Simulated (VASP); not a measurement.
Here is a VASP 6.6.1 calculation.

Contents of INCAR:

```
SYSTEM = NiSO
PREC     = Accurate       ! precision mode
ENCUT    = 520            ! plane-wave cutoff, eV
EDIFF    = 1E-6           ! SCF threshold, eV
ISMEAR   = -1             ! smearing method
SIGMA    = 0.02           ! smearing width, eV
LREAL    = .FALSE.        ! projectors in reciprocal space
LASPH    = .TRUE.         ! aspherical terms in the spheres
NELM     = 100            ! most SCF steps
ALGO     = Normal         ! electronic algorithm
ISIF     = 2              ! what is computed and relaxed
LWAVE    = .FALSE.        ! write WAVECAR
LCHARG   = .FALSE.        ! write CHGCAR
LDIPOL   = .TRUE.       
IDIPOL   = 3            
DIPOL    = 0.5 0.5 0.313
GGA      = CA             ! functional
NBANDS   = 18             ! bands
```

Contents of KPOINTS:

```
regular mesh
0
G
  12 12 1
  0 0 0
```

Contents of POSCAR:

```
NiSO
1.0
    3.0175698869      0.0000000000      0.0000000000
   -1.5087849435      2.6132921797      0.0000000000
    0.0000000000      0.0000000000     28.7292417592
Ni O S
1 1 1
Direct
    0.0000000000      0.0000000000      0.3172986268
    0.3333333333      0.6666666667      0.3475753560
    0.6666666667      0.3333333333      0.2749350183
```

Potentials or basis: VASP PAW LDA potentials, release 64 (Ni, O, S).

The run is started by

```console
$ cat potpaw_LDA.64/Ni/POTCAR potpaw_LDA.64/O/POTCAR potpaw_LDA.64/S/POTCAR > POTCAR
$ mpirun -np 1 vasp_std > vasp.out
```

Task: Predict the band gap on the k mesh.

Result: 0.24 eV (least direct gap 0.90 eV).

Task: Predict the largest force.

Result: 0.027 eV/Å.

Forces on the atoms (eV/Å):
```
Ni   0.000  0.000  0.020
O    0.000  0.000  0.007
S    0.000  0.000 -0.027
```

Caveat: the run has no spin polarisation. Spin polarisation is off, so any magnetic state and its effect on volume and gap are missing.

The LDA single point behind this (3 atoms in its input) took 62 s of wall time on one MPI rank of Intel Xeon 6975P-C (Granite Rapids). The host was shared with other jobs, which can slow a run.
